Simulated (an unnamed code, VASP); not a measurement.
**Two plane-wave programs on Si**

INCAR

```
SYSTEM = Si
  ALGO = Normal
  EDIFF = 1E-6
  ENCUT = 520
  GGA = PS
  ISIF = 2
  ISMEAR = 0
  LASPH = .True.
  LCHARG = .False.
  LREAL = .False.
  LWAVE = .False.
  NBANDS = 8
  NELM = 100
  PREC = Accurate
  SIGMA = 0.15
```

Contents of KPOINTS:

```
k-points
0
Gamma
  22 22 22
  0 0 0
```

File POSCAR:

```
Si
1.0
    0.0000000000      2.0636969842      1.8343973193
    2.0636969842      0.0000000000      1.8343973193
    2.0636969842      2.0636969842      0.0000000000
Si
1
Direct
    0.0000000000      0.0000000000      0.0000000000
```

Input for the unnamed code:

```yaml
crystal:
  lattice:
    - [0.0, 2.0636969842, 1.8343973193]
    - [2.0636969842, 0.0, 1.8343973193]
    - [2.0636969842, 2.0636969842, 0.0]
  atoms:
    - { symbol: Si, position: [0.0, 0.0, 0.0] }
basis:
  ecutwfc: 420
kpoints:
  mp_grid: { grid: [22, 22, 22] }
hamiltonian:
  xc: pbesol
scf:
  occupations: { method: gaussian, width: 0.15 }
output:
  forces: true
  stress: true
  eigenvalues: true
```

Change from the starting cell: strain +0.080 along x and y, -0.040 along z, atoms carried along.

Alike in both runs: task single point; functional PBEsol; k mesh 22 × 22 × 22; occupations gaussian, width 0.15 eV; no spin polarisation.

|  | VASP | unnamed code |
| --- | --- | --- |
| version | VASP 6.6.1 | unnamed code |
| potentials or method | VASP PAW PBE potentials, release 64 (Si) | scalar-relativistic, plane waves, PAW |
| plane-wave cutoff (eV) | 520 | 420 |
| valence electrons in the cell | 4 | 4 |

|  | VASP | unnamed code | unnamed code less VASP |
| --- | --- | --- | --- |
| gap on the k mesh at the Fermi level (eV) | none | none | - |
| pressure (GPa) | -7.6 | -7.6 | -0.10 |
| traceless stress, the component that is largest in VASP (GPa) | -1.75 | -1.75 | 0.000 |

VASP's potentials were made for PBE, not for PBEsol. A gap of «none» marks a metal or a gap that the smearing closes. The functional is the same, so the differences come from potentials, cutoffs and numerics.
